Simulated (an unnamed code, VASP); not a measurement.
ZrTeSe: VASP beside the unnamed code

File INCAR:

```
ALGO = Normal
DIPOL = 0.5 0.5 0.402
EDIFF = 1E-6
ENCUT = 400
GGA = PE
GGA_COMPAT = False
IDIPOL = 3
ISIF = 2
ISMEAR = 0
ISPIN = 2
IVDW = 12
LASPH = True
LCHARG = False
LDIPOL = True
LMAXMIX = 4
LORBIT = 11
LREAL = False
LWAVE = False
MAGMOM = 0 0 0 0 0 0
NBANDS = 37
NELM = 200
NELMDL = -8
PREC = Accurate
SIGMA = 0.05
```

Contents of KPOINTS:

```
k-points
0
Gamma
  9 9 1
```

The input POSCAR:

```
ZrTeSe
1.0
    3.7665601889      0.0000000000      0.0000000000
   -1.8832800945      3.2619368084      0.0000000000
    0.0000000000      0.0000000000     24.5974557627
Zr Se Te
2 2 2
Direct
    0.0000000000      0.0000000000      0.2632163283
    0.0000000000      0.5000000000      0.5526254424
    0.3333333333      0.6666666667      0.3272179025
    0.3333333333      1.1666666667      0.6166270166
    0.3333333333      0.6666666667      0.1829457503
    0.3333333333      1.1666666667      0.4723548644
```

Input for the unnamed code:

```yaml
crystal:
  lattice:
    - [3.7665601889, 0.0, 0.0]
    - [-1.8832800945, 3.2619368084, 0.0]
    - [0.0, 0.0, 24.5974557627]
  atoms:
    - { symbol: Zr, position: [0.0, 0.0, 0.2632163283] }
    - { symbol: Se, position: [0.3333333333, 0.6666666667, 0.3272179025] }
    - { symbol: Te, position: [0.3333333333, 0.6666666667, 0.1829457503] }
    - { symbol: Zr, position: [0.0, 0.5, 0.5526254424] }
    - { symbol: Se, position: [0.3333333333, 1.1666666667, 0.6166270166] }
    - { symbol: Te, position: [0.3333333333, 1.1666666667, 0.4723548644] }
basis:
  ecutwfc: 420
kpoints:
  mp_grid: { grid: [9, 9, 1] }
hamiltonian:
  xc: pbe
  dispersion: d3bj
scf:
  occupations: { method: gaussian, width: 0.05 }
  convergence: { dr2_threshold: 1.0e-09 }
output:
  forces: true
  eigenvalues: true
efield:
  axis: 3
  dipole_correction: true
  ramp_width: 0.04
magnetization:
  spin_polarized: true
```

Alike in both runs: task single point; functional PBE; dispersion D3(BJ); k mesh 9 × 9 × 1; occupations gaussian, width 0.05 eV; collinear spin.

```csv
,VASP,unnamed code
version,VASP 6.6.1,unnamed code
potentials or method,"VASP PAW PBE potentials, release 64 (Zr_sv, Se, Te)","scalar-relativistic, plane waves, PAW"
plane-wave cutoff (eV),400,420
valence electrons in the cell,48,88
```

VASP gave:

```
gap on the k mesh at the Fermi level (eV) : 0.15
rms of the force components (eV/Å)        : 0.034
```

Problem. Which values does the unnamed code return?

Solution. gap on the k mesh at the Fermi level (eV): 0.15; rms of the force components (eV/Å): 0.029.

VASP's potentials hold 48 valence electrons a cell and the unnamed code's 88, so a difference there can come from the potentials and not from the codes. The unnamed code's warnings: no starting moments, stability check not made.

Neither program's run includes spin-orbit coupling.

How long it took:

- unnamed code: 61 s of wall time on 1 thread of an AMD EPYC 7R43 (Zen 3), started by `dft run input.yaml --threads 1 --pin off --max-ram 3072MiB --backend cpu --events-out ev --progress --plain --runs-dir out`.

Each time is that of a single run on a host shared with other jobs, which can slow it. A time includes anything else that the run computed. The unnamed code was a development build.
